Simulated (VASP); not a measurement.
Input of a VASP 6.6.1 run:

INCAR

```
SYSTEM = La3YO2
  PREC = Accurate
  ENCUT = 600
  EDIFF = 1E-7
  ISMEAR = 0
  SIGMA = 0.1
  LREAL = .FALSE.
  LASPH = .TRUE.
  NELM = 200
  ALGO = Normal
  ISIF = 3
  LWAVE = .FALSE.
  LCHARG = .FALSE.
  GGA = PE
  IBRION = 2
  NSW = 90
  EDIFFG = -0.04
  GGA_COMPAT = .FALSE.
  NELMIN = 4
  LMAXMIX = 6
```

The input KPOINTS:

```
regular mesh
0
G
  6 4 4
  0 0 0
```

The input POSCAR:

```
La3YO2
1.0
    3.6633827500      0.0000000000      0.0000000000
    0.0000000000      3.8730947302      5.2978081451
    0.0000000000     -3.8730947302      5.2978081451
La Y O
3 1 2
Direct
    0.0000000000      0.1480627909      0.6634918827
    0.0000000000      0.6634918827      0.1480627909
    0.5000000000      0.6844474585      0.6844474585
    0.5000000000      0.1637684055      0.1637684055
    0.5000000000      0.9451403046      0.9451403046
    0.0000000000      0.2847995175      0.2847995175
```

Potentials or basis: VASP PAW PBE potentials, release 64 (La, Y_sv, O).

Launch:

```console
$ cat potpaw_PBE.64/La/POTCAR potpaw_PBE.64/Y_sv/POTCAR potpaw_PBE.64/O/POTCAR > POTCAR
$ mpirun -np 1 vasp_std > vasp.out
```

Estimate the relaxed volume.

24.94 Å³/atom.

Estimate the space group after relaxing (to 0.1 Å).

Amm2 (No. 38).

Predict the band gap on the k mesh.

zero (bands 28 and 29 overlap by 0.29 eV).

Forces in eV/Å, atoms in the order of the input:
```
La   0.000  0.014  0.001
La   0.000 -0.014  0.001
La   0.000  0.000  0.036
Y    0.000  0.000 -0.015
O    0.000  0.000 -0.010
O    0.000  0.000 -0.014
```

Caveat: spin-orbit coupling is left out, which moves the levels of the heavy elements.

Cost: the PBE cell relaxation behind this (6 atoms in its input) needed 22 min on one MPI rank of virtual AMD Turin. The host was shared with other jobs, which can slow a run.
